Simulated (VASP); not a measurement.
# Au in VASP: relaxation of the atoms with PBE+D3(BJ)

Aim: the relaxation of the atoms of Au with PBE+D3(BJ).

Everything below comes from runs of VASP 6.6.1. Logs are shortened: lines on timing, memory, paths and dates and some standing lists are left out, and cuts for length are marked.

### Step 1. The cell of the first run

The cell holds a slab with vacuum, 12 atoms: a = 5.803 Å, b = 5.803 Å, c = 20.738 Å, α = 90.00°, β = 90.00°, γ = 120.00°.

### Step 2. Relaxation of the atoms, PBE+D3(BJ)

Contents of INCAR:

```
SYSTEM = Au
PREC = Accurate
ENCUT = 520
EDIFF = 1E-6
ISMEAR = 0
SIGMA = 0.1
LREAL = .FALSE.
LASPH = .TRUE.
NELM = 60
ALGO = Normal
ISIF = 2
LWAVE = .FALSE.
LCHARG = .FALSE.
LDIPOL = .TRUE.
IDIPOL = 3
DIPOL = 0.5 0.5 0.500
GGA = PE
IVDW = 12
IBRION = 2
NSW = 90
EDIFFG = -0.03
LUSENCCL = .FALSE.
```

Contents of KPOINTS:

```
Automatic mesh
0
G
  4 4 1
  0 0 0
```

Contents of POSCAR:

```
Au
1.0
    5.8027911561      0.0000000000      0.0000000000
   -2.9013955780      5.0253645540      0.0000000000
    0.0000000000      0.0000000000     20.7379591388
Au
12
Selective dynamics
Direct
    0.3333333333      0.1666666667      0.3857660219  F F F
    0.3333333333      0.6666666667      0.3857660219  F F F
    0.8333333333      0.1666666667      0.3857660219  F F F
    0.8333333333      0.6666666667      0.3857660219  F F F
    0.6666666667      0.3333333333      0.5000000000  T T T
    0.6666666667      0.8333333333      0.5000000000  T T T
    0.1666666667      0.3333333333      0.5000000000  T T T
    0.1666666667      0.8333333333      0.5000000000  T T T
    0.0000000000      0.5000000000      0.6142339781  T T T
    0.0000000000      0.0000000000      0.6142339781  T T T
    0.5000000000      0.5000000000      0.6142339781  T T T
    0.5000000000      0.0000000000      0.6142339781  T T T
```

Potentials or basis: VASP PAW PBE potentials, release 64 (Au).

Command:

```
$ cat potpaw_PBE.64/Au/POTCAR > POTCAR
$ mpirun -np 1 vasp_std > vasp.out
```

OUTCAR:

```text
SYSTEM = Au
   PREC = Accurate
   ENCUT = 520
   EDIFF = 1E-6
   ISMEAR = 0
   LREAL = .FALSE.
   LASPH = .TRUE.
   NELM = 60
   ISIF = 2
   GGA = PE
   IVDW = 12
   IBRION = 2
   NSW = 90
   EDIFFG = -0.03
 IVDW          = 12

 ion  position               nearest neighbor table
   1  0.333  0.167  0.386-   2 2.90   2 2.90   4 2.90   4 2.90   3 2.90   3 2.90   7 2.90   8 2.90
                             5 2.90
   2  0.333  0.667  0.386-   1 2.90   1 2.90   3 2.90   3 2.90   4 2.90   4 2.90   8 2.90   7 2.90
                             6 2.90
   3  0.833  0.167  0.386-   4 2.90   4 2.90   2 2.90   2 2.90   1 2.90   1 2.90   5 2.90   6 2.90
                             7 2.90
   4  0.833  0.667  0.386-   3 2.90   3 2.90   1 2.90   1 2.90   2 2.90   2 2.90   6 2.90   5 2.90
                             8 2.90
   5  0.667  0.333  0.500-   6 2.90   6 2.90   8 2.90   8 2.90   7 2.90   7 2.90   3 2.90  12 2.90
                             9 2.90   4 2.90  11 2.90   1 2.90
   6  0.667  0.833  0.500-   5 2.90   5 2.90   7 2.90   7 2.90   8 2.90   8 2.90   4 2.90  11 2.90
                            10 2.90   3 2.90  12 2.90   2 2.90
   7  0.167  0.333  0.500-   8 2.90   8 2.90   6 2.90   6 2.90   5 2.90   5 2.90   1 2.90  10 2.90
                            11 2.90   2 2.90   9 2.90   3 2.90
   8  0.167  0.833  0.500-   7 2.90   7 2.90   5 2.90   5 2.90   6 2.90   6 2.90   2 2.90   9 2.90
                            12 2.90   1 2.90  10 2.90   4 2.90
   9  0.000  0.500  0.614-  10 2.90  10 2.90  12 2.90  12 2.90  11 2.90  11 2.90   8 2.90   5 2.90
[... 14 lines left out ...]
 A1 = (   5.8027911561,   0.0000000000,   0.0000000000)
 A2 = (  -2.9013955780,   5.0253645540,   0.0000000000)
 A3 = (   0.0000000000,   0.0000000000,  20.7379591388)

Analysis of symmetry for initial positions (statically):
=====================================================================
 Subroutine PRICEL returns following result:

  LATTYP: Found a hexagonal cell.
 ALAT       =     2.9013955780
 C/A-ratio  =     7.1475807352
[... 12 lines left out ...]
 Subroutine GETGRP returns: Found 12 space group operations
 (whereof  6 operations were pure point group operations)
 out of a pool of 24 trial point group operations.

The static configuration has the point symmetry C_3v.
 The point group associated with its full space group is D_3d.

Analysis of symmetry for dynamics (positions and initial velocities):
=====================================================================
 Subroutine PRICEL returns following result:

  LATTYP: Found a hexagonal cell.
 ALAT       =     2.9013955780
 C/A-ratio  =     7.1475807352
[... 12 lines left out ...]
 Subroutine GETGRP returns: Found 12 space group operations
 (whereof  6 operations were pure point group operations)
 out of a pool of 24 trial point group operations.

The dynamic configuration has the point symmetry C_3v.
 The point group associated with its full space group is D_3d.

Analysis of constrained symmetry for selective dynamics:
=====================================================================
 Subroutine PRICEL returns following result:

  LATTYP: Found a hexagonal cell.
 ALAT       =     2.9013955780
 C/A-ratio  =     7.1475807352
[... 12 lines left out ...]
 Subroutine GETGRP returns: Found  6 space group operations
 (whereof  6 operations were pure point group operations)
 out of a pool of 24 trial point group operations.

The constrained configuration has the point symmetry C_3v.

 Subroutine INISYM returns: Found  6 space group operations
 (whereof  6 operations are pure point group operations),
 and found     4 'primitive' translations

----------------------------------------------------------------------------------------

                                     Primitive cell

  volume of cell :     151.1856

  direct lattice vectors                    reciprocal lattice vectors
     2.901395578  0.000000000  0.000000000     0.344661723  0.198990539 -0.000000000
    -1.450697789  2.512682277  0.000000000     0.000000000  0.397981077  0.000000000
     0.000000000  0.000000000 20.737959139     0.000000000 -0.000000000  0.048220753

  length of vectors
     2.901395578  2.901395578 20.737959139     0.397981077  0.397981077  0.048220753

  position of ions in fractional coordinates (direct lattice)
     0.666666667  0.333333333  0.385766022
     0.333333333  0.666666667  0.500000000
     0.000000000  0.000000000  0.614233978

  ion indices of the primitive-cell ions
[... 27 lines left out ...]
 ===========================================

 Found      4 irreducible k-points:

 Following reciprocal coordinates:
            Coordinates               Weight
  0.000000  0.000000  0.000000      1.000000
  0.250000  0.000000  0.000000      6.000000
  0.500000  0.000000  0.000000      3.000000
  0.250000  0.250000  0.000000      6.000000
   k-points           NKPTS =      4   k-points in BZ     NKDIM =      4   number of bands    NBANDS=     79
   number of dos      NEDOS =    301   number of ions     NIONS =     12
   total plane-waves  NPLWV = 368640
   dimension x,y,z NGX =    48 NGY =   48 NGZ =  160
   dimension x,y,z NGXF=    96 NGYF=   96 NGZF=  320
   ions per type =              12
   NGX,Y,Z   is equivalent  to a cutoff of  13.75, 13.75, 12.83 a.u.
   NGXF,Y,Z  is equivalent  to a cutoff of  27.50, 27.50, 25.65 a.u.
 SYSTEM =  Au
   PREC   = accura    normal or accurate (medium, high low for compatibility)
   ISTART =      0    job   : 0-new  1-cont  2-samecut
   ICHARG =      2    charge: 1-file 2-atom 10-const
   ISPIN  =      1    spin polarized calculation?
   LNONCOLLINEAR =      F non collinear calculations
   LSORBIT =      F    spin-orbit coupling
   LASPH  =      T    aspherical Exc in radial PAW
   ENCUT  =  520.0 eV  38.22 Ry    6.18 a.u.  10.79 10.79 38.56*2*pi/ulx,y,z
   NELM   =     60;   NELMIN=  2; NELMDL= -5     # of ELM steps
   EDIFF  = 0.1E-05   stopping-criterion for ELM
   LREAL  =      F    real-space projection
   EDIFFG = -.3E-01   stopping-criterion for IOM
   NSW    =     90    number of steps for IOM
   IBRION =      2    ionic relax: 0-MD 1-quasi-New 2-CG
   NFREE  =      1    steps in history (QN), initial steepest desc. (CG)
   ISIF   =      2    stress and relaxation
   ISYM   =      2    0-nonsym 1-usesym 2-fastsym
   POTIM  = 0.5000    time-step for ionic-motion
   TEBEG  =    0.0;   TEEND  =   0.0 temperature during run
   PSTRESS=    0.0 pullay stress
   NELECT =     132.0000    total number of electrons
   NUPDOWN=      -1.0000    fix difference up-down
   EMIN   =  10.00;   EMAX   =-10.00  energy-range for DOS
   EFERMI =   0.00;   METHOD = LEGACY
   ISMEAR =     0;   SIGMA  =   0.10  broadening in eV -4-tet -1-fermi 0-gaus
   EFERMI_NEDOS =   21; number of points for ismear=-14 and -15
   IALGO  =     38    algorithm
   IMIX   =      4    mixing-type and parameters
     AMIX     =   0.40;   BMIX     =  1.00
     AMIX_MAG =   1.60;   BMIX_MAG =  1.00
  volume/ion in A,a.u.               =      50.40       340.08
  Fermi-wavevector in a.u.,A,eV,Ry     =   0.985695  1.862694 13.219352  0.971595
  Thomas-Fermi vector in A             =   2.117021
   LORBIT       =      0    0 simple, 1 ext, 2 COOP (PROOUT), +10 PAW based schemes
   GGA     = PE    functional components
   LHFCALC =     F    Hartree Fock is set to
   AEXX    =    0.0000 exact exchange contribution
   IVDW    =    12    specifies the selected vdW correction
   LEPSILON=     F    determine dielectric tensor
   LRPA    =     F    only Hartree local field effects (RPA)
 conjugate gradient relaxation of ions
 non-spin polarized calculation
 Gauss-broadening in eV      SIGMA  =   0.10
  energy-cutoff  :      520.00
  volume of cell :      604.74
 maximum number of plane-waves:     16312
 NGX is ok and might be reduce to    48

--------------------------------------- Ionic step        1  -------------------------------------------

 number of electron     132.0000021 magnetization

 Free energy of the ion-electron system (eV)
  ---------------------------------------------------
  ext. energy  EPLUGINS =         0.00000000
  ---------------------------------------------------
  free energy    TOTEN  =       -35.96894914 eV

  energy without entropy =      -35.89051570  energy(sigma->0) =      -35.92973242

------------------------ aborting loop because EDIFF is reached ----------------------------------------

 Edisp (eV)   -5.37103

 E8    (eV) :    -2.5210
[... 135 lines left out ...]
  FREE ENERGIE OF THE ION-ELECTRON SYSTEM (eV)
  ---------------------------------------------------
  free  energy   TOTEN  =       -41.3704250227 eV

  energy  without entropy=      -41.2900460096  energy(sigma->0) =      -41.33023552

 vacuum level on the upper side and lower side of the slab       (xc-potential included)         0.016        -0.026

[... ionic steps 4 to 8 ...]

--------------------------------------- Ionic step        9  -------------------------------------------

 number of electron     132.0000031 magnetization

------------------------ aborting loop because EDIFF is reached ----------------------------------------
[... 89 lines left out ...]
  FREE ENERGIE OF THE ION-ELECTRON SYSTEM (eV)
  ---------------------------------------------------
  free  energy   TOTEN  =       -41.4631064830 eV

  energy  without entropy=      -41.4231534308  energy(sigma->0) =      -41.44312996

 dipolmoment           0.000000      0.000000      0.000201 electrons x Angstroem

--------------------------------------- Ionic step       11  -------------------------------------------

 number of electron     132.0000021 magnetization

 dipolmoment           0.000000      0.000000     -0.000254 electrons x Angstroem

 Free energy of the ion-electron system (eV)
  ---------------------------------------------------
  ext. energy  EPLUGINS =         0.00000000
  ---------------------------------------------------
  free energy    TOTEN  =       -36.24445411 eV

  energy without entropy =      -36.20397922  energy(sigma->0) =      -36.22421667

 E-fermi :  -0.2989     XC(G=0):  -5.2052

 val. band max:       -0.4885727461   @ k =   0.5000   0.0000   0.0000
 cond. band min:      -0.2354572033   @ k =   0.5000   0.0000   0.0000
 fundamental gap:      0.2531155428
 Fermi energy:        -0.2988888257

 k-point     1 :       0.0000    0.0000    0.0000
  band No.  band energies     occupation
      1      -9.0040      2.00000
      2      -7.5928      2.00000
      3      -7.2019      2.00000
      4      -6.8206      2.00000
      5      -6.8206      2.00000
      6      -6.8206      2.00000
[... 313 lines left out ...]
     77       5.1073      0.00000
     78       5.1470      0.00000
 [bands above 78 left out]

------------------------ aborting loop because EDIFF is reached ----------------------------------------

 vacuum level on the upper side and lower side of the slab       (xc-potential included)        -0.078        -0.175

 Edisp (eV)   -5.22495

 E8    (eV) :    -2.4474

  FORCE on cell =-STRESS in cart. coord.  units (eV):
  Direction    XX          YY          ZZ          XY          YZ          ZX
  --------------------------------------------------------------------------------------
  -------------------------------------------------------------------------------------
  Total     -16.75903   -16.75903     0.10615    -0.00000    -0.00000     0.00000
  in kB     -44.40060   -44.40060     0.28124    -0.00000    -0.00000     0.00000
  external pressure =      -29.51 kB  Pullay stress =        0.00 kB
[... 27 lines left out ...]
  FREE ENERGIE OF THE ION-ELECTRON SYSTEM (eV)
  ---------------------------------------------------
  free  energy   TOTEN  =       -41.4694057093 eV

  energy  without entropy=      -41.4289308189  energy(sigma->0) =      -41.44916826

 reached required accuracy - stopping structural energy minimisation

 vacuum level on the upper side and lower side of the slab         4.942         4.800
```

It took 5.6 min on 1 × NVIDIA H100 80GB with 1 thread of AMD EPYC 7R13 (Zen 3), shared host; peak memory 1.6 GiB.

What came out:

```yaml
Free_energy: -41.4694 eV
Energy_gained_by_relaxing: 10.8 meV/atom
Ionic_steps: 11
Band_gap_on_the_k_mesh: zero (bands 66 and 67 overlap by 0.71 eV)
Dispersion_energy_per_atom: -0.435 eV
```

Step by step:
```tsv
step	energy change (eV)	largest force on free atoms (eV/Å)	pressure (GPa)
1	0.0000	0.2340	-1.32
2	-0.0098	0.1987	-1.41
3	-0.0304	0.1737	-1.66
4	-0.0407	0.3877	-2.11
5	-0.0475	0.3762	-2.17
6	-0.0664	0.3433	-2.35
7	-0.0957	0.2817	-2.68
8	-0.1095	0.1783	-3.25
9	-0.1121	0.2046	-3.10
10	-0.1231	0.1315	-3.04
11	-0.1294	0.0265	-2.95
```

Final structure:
```yaml
crystal:
  lattice:
    - [5.80279, 0.00000, 0.00000]
    - [-2.90140, 5.02536, 0.00000]
    - [0.00000, 0.00000, 20.73796]
  atoms:
    - { symbol: Au, position: [0.33333, 0.16667, 0.38577] }
    - { symbol: Au, position: [0.33333, 0.66667, 0.38577] }
    - { symbol: Au, position: [0.83333, 0.16667, 0.38577] }
    - { symbol: Au, position: [0.83333, 0.66667, 0.38577] }
    - { symbol: Au, position: [0.66667, 0.33333, 0.50548] }
    - { symbol: Au, position: [0.66667, 0.83333, 0.50548] }
    - { symbol: Au, position: [0.16667, 0.33333, 0.50548] }
    - { symbol: Au, position: [0.16667, 0.83333, 0.50548] }
    - { symbol: Au, position: [0.00000, 0.50000, 0.62568] }
    - { symbol: Au, position: [0.00000, 0.00000, 0.62568] }
    - { symbol: Au, position: [0.50000, 0.50000, 0.62568] }
    - { symbol: Au, position: [0.50000, 0.00000, 0.62568] }
```

Caveat: spin-orbit coupling is left out, which moves the levels of the heavy elements.

The gap in the log of VASP goes by the Fermi energy; the results here count the filled bands.